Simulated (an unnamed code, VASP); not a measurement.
One calculation of SrCl, two programs

```
Sr Cl
1.0
     3.96813    0.00000    0.00000
     0.00000    3.96813    0.00000
     0.00000    0.00000    3.96813
Sr Cl
1 1
Direct
  0.00000 0.00000 0.00000
  0.50000 0.50000 0.50000
```

Change from the starting cell: species swapped into the HoPd type (Pm-3m, No. 221).

Alike in both runs: task single point; functional PBE; k mesh 4 × 4 × 4; occupations gaussian, width 0.1 eV; no spin polarisation.

|  | VASP | unnamed code |
| --- | --- | --- |
| version | VASP 6.6.1 | unnamed code |
| potentials or method | VASP PAW PBE potentials, release 64 (Sr_sv, Cl) | scalar-relativistic, plane waves, PAW |
| plane-wave cutoff (eV) | 520 | 420 |
| valence electrons in the cell | 17 | 17 |

```csv
,VASP,unnamed code,unnamed code less VASP
gap on the k mesh at the Fermi level (eV),none,none,-
pressure (GPa),-0.4,-0.4,+0.01
```

A gap of «none» marks a metal or a gap that the smearing closes.

The k mesh is coarse, so the values compare programs but aren't converged.

Run times:

- unnamed code: 0.49 s of wall time on 1 thread of an Intel Xeon 6975P-C (Granite Rapids), started by `dft run input.yaml --threads 1 --pin off --max-ram 2560MiB --backend cpu --events-out ev --progress --plain --runs-dir out`.

Each run was timed once on a host shared with other jobs, which can slow it. A time includes anything else that the run computed. The unnamed code was a development build. These times show the scale of the cost.
